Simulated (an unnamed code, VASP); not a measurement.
## Two plane-wave programs on SnO2

The input INCAR:

```
  ALGO = Normal
  EDIFF = 1E-7
  ENCUT = 520
  GGA = PE
  ISIF = 2
  ISMEAR = 0
  IVDW = 12
  LASPH = T
  LCHARG = T
  LELF = T
  LREAL = F
  LVHAR = T
  LWAVE = F
  NBANDS = 35
  NELM = 100
  PREC = Accurate
  SIGMA = 0.05
```

The input KPOINTS:

```
k-points
0
Gamma
  12 12 4
```

File POSCAR:

```
SnO2
1.0
    3.2103803181      0.0000000000      0.0000000000
   -1.6051901590      2.7802709113      0.0000000000
    0.0000000000      0.0000000000      9.9245697155
Sn O
2 4
Direct
    0.0000000000      0.0000000000      0.5000000000
    0.0000000000      0.0000000000      0.0000000000
    0.6666666667      0.3333333333      0.4017901367
    0.6666666667      0.3333333333      0.0982098633
    0.3333333333      0.6666666667      0.5982098633
    0.3333333333      0.6666666667      0.9017901367
```

Input for the unnamed code:

```yaml
crystal:
  lattice:
    - [3.2103803181, 0.0, 0.0]
    - [-1.605190159, 2.7802709113, 0.0]
    - [0.0, 0.0, 9.9245697155]
  atoms:
    - { symbol: Sn, position: [0.0, 0.0, 0.5] }
    - { symbol: Sn, position: [0.0, 0.0, 0.0] }
    - { symbol: O, position: [0.6666666667, 0.3333333333, 0.4017901367] }
    - { symbol: O, position: [0.6666666667, 0.3333333333, 0.0982098633] }
    - { symbol: O, position: [0.3333333333, 0.6666666667, 0.5982098633] }
    - { symbol: O, position: [0.3333333333, 0.6666666667, 0.9017901367] }
basis:
  ecutwfc: 520.0
kpoints:
  mp_grid: { grid: [12, 12, 4] }
hamiltonian:
  xc: pbe
  dispersion: d3bj
scf:
  occupations: { method: gaussian, width: 0.05 }
output:
  forces: true
  stress: true
  eigenvalues: true
```

Alike in both runs: task single point; functional PBE; dispersion D3(BJ); k mesh 12 × 12 × 4; occupations gaussian, width 0.05 eV; no spin polarisation.

```csv
,VASP,unnamed code
version,VASP 6.6.1,unnamed code
potentials or method,"VASP PAW PBE potentials, release 64 (Sn_d, O)","scalar-relativistic, plane waves, PAW"
plane-wave cutoff (eV),520,520
valence electrons in the cell,52,52
```

```csv
,VASP,unnamed code,unnamed code less VASP
gap on the k mesh at the Fermi level (eV),1.99,2.01,+0.025
least direct gap on the mesh (eV),2.42,2.44,+0.018
pressure (GPa),4.2,3.6,-0.62
"traceless stress, the component that is largest in VASP (GPa)",0.62,1.03,+0.409
rms of the force components (eV/Å),0.270,0.244,-0.0258
```

Atom by atom the forces differ by 0.026 eV/Å (rms over components).

Run times:

- unnamed code: 3 s of wall time on 1 thread of an AMD EPYC 9R45 (Zen 5), started by `dft run input.yaml --threads 1 --pin off --max-ram 2048MiB --backend cpu --events-out ev --progress --plain --runs-dir out`.

Each run was timed once on a shared host, so it is rough. A run may also have computed things that aren't shown. The unnamed code was a development build. These times show the scale of the cost.
